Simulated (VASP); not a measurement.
Write the native input for VASP 6.6.1 that does the following.

* Task: relaxation of cell and atoms
* Functional: PBE
* Potentials or basis: VASP PAW PBE potentials, release 64 (Na_pv, Be, H)
* Cutoff: 600 eV
* k mesh: 6 × 6 × 6
* Occupations: gaussian, width 0.1 eV
* Spin: no spin polarisation
* Dipole correction: no
* Further INCAR settings: ALGO = Normal; EDIFF = 1e-06; IBRION = 2; EDIFFG = -0.04; NSW = 90; ISIF = 3

The structure of NaBeH2 lies in POSCAR:

```
NaBeH2
1.0
   -1.8424521800      1.9669223800      2.5679789400
    1.8424521800     -1.9669223800      2.5679789400
    1.8424521800      1.9669223800     -2.5679789400
Na Be H
1 1 2
Direct
    0.0000000000      0.0000000000      0.0000000000
    0.0000000000      0.5000000000      0.5000000000
    0.3678074200      0.3678074200      0.0000000000
    0.6321925800      0.6321925800      0.0000000000
```

The cell was generated, and may not be a known phase.

One way to write it, as run:

INCAR

```
ALGO = Normal
EDIFF = 1E-6
EDIFFG = -0.04
ENCUT = 600
GGA = PE
IBRION = 2
ISIF = 3
ISMEAR = 0
LASPH = T
LCHARG = F
LREAL = F
LWAVE = F
NELM = 100
NSW = 90
PREC = Accurate
SIGMA = 0.1
```

KPOINTS

```
k-points
0
Gamma
  6 6 6
```

Potentials or basis: VASP PAW PBE potentials, release 64 (Na_pv, Be, H).

Run with:

```sh
$ cat potpaw_PBE.64/Na_pv/POTCAR potpaw_PBE.64/Be/POTCAR potpaw_PBE.64/H/POTCAR > POTCAR
$ mpirun -np 1 vasp_std > vasp.out
```

It gave:

```json
{"Relaxed volume": "10.94 Å³/atom", "Relaxed cell": "a = 4.525 Å, b = 4.525 Å, c = 4.525 Å, α = 100.20°, β = 150.55°, γ = 87.26°", "Space group after relaxing (to 0.1 Å)": "Immm (No. 71)", "Energy gained by relaxing": "1433.4 meV/atom", "Ionic steps": "25", "Pressure after relaxing": "-0.2 GPa", "Largest force after relaxing": "0.040 eV/Å", "Band gap on the k mesh": "zero (an odd number of electrons rules out a gap without spin polarisation)"}
```

Caveat: the volume moved by over 15 % at a fixed basis, so the end points are rough; an odd number of electrons without spin polarisation forces a metal; a magnetic or distorted state may lie lower.

It took 2.1 min on 1 thread of Intel(R) Xeon(R) 6975P-C (Granite Rapids), with other jobs on the host, peak memory 0.18 GiB.
